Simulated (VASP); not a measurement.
A run of VASP 6.6.1:

The input INCAR:

```
SYSTEM = Si3N4
ALGO     = Normal         ! electronic algorithm
EDIFF    = 1E-7           ! SCF threshold, eV
EDIFFG   = -0.02          ! ionic threshold
ENCUT    = 520            ! plane-wave cutoff, eV
GGA      = PE             ! functional
IBRION   = 2              ! ionic algorithm
ISIF     = 2              ! what is computed and relaxed
ISMEAR   = -1             ! smearing method
KPAR     = 4            
LASPH    = .TRUE.         ! aspherical terms in the spheres
LCHARG   = .FALSE.        ! write CHGCAR
LREAL    = .FALSE.        ! projectors in reciprocal space
LWAVE    = .FALSE.        ! write WAVECAR
NELM     = 80             ! most SCF steps
NSW      = 80             ! ionic steps
PREC     = Accurate       ! precision mode
SIGMA    = 0.02           ! smearing width, eV
```

The input KPOINTS:

```
k-points
0
G
  4 4 10
  0 0 0
```

POSCAR

```
Si3N4
1.0
    7.5440253097      0.0000000000      0.0000000000
   -3.7720126549      6.5333175650      0.0000000000
    0.0000000000      0.0000000000      2.8828208896
Si N
6 8
Direct
    0.7673199111      0.1735618873      0.3256358183
    0.5937580238      0.7673199111      0.8256358183
    0.8264381127      0.5937580238      0.3256358183
    0.2326800889      0.8264381127      0.8256358183
    0.4062419762      0.2326800889      0.3256358183
    0.1735618873      0.4062419762      0.8256358183
    0.0293608826      0.3297475828      0.3256531520
    0.6996132998      0.0293608826      0.8256531520
    0.6702524172      0.6996132998      0.3256531520
    0.9706391174      0.6702524172      0.8256531520
    0.3003867002      0.9706391174      0.3256531520
    0.3297475828      0.3003867002      0.8256531520
    0.3333333333      0.6666666667     -0.1744669108
    0.6666666667      0.3333333333      0.3255330892
```

Potentials or basis: VASP PAW PBE potentials, release 64 (Si, N).

Command:

```sh
$ cat potpaw_PBE.64/Si/POTCAR potpaw_PBE.64/N/POTCAR > POTCAR
$ mpirun -np 4 vasp_std > vasp.out
```

Hardware: 4 MPI ranks on Oxide Virtual Turin-like Processor (shared host).

Problem. How long does it take, and how much memory?

Solution. Run time: 5.7 min on 4 MPI ranks on Oxide Virtual Turin-like Processor, on a shared host, peak memory 0.29 GiB a rank. Counts: scf iterations 57, k points 24, ion steps 8.
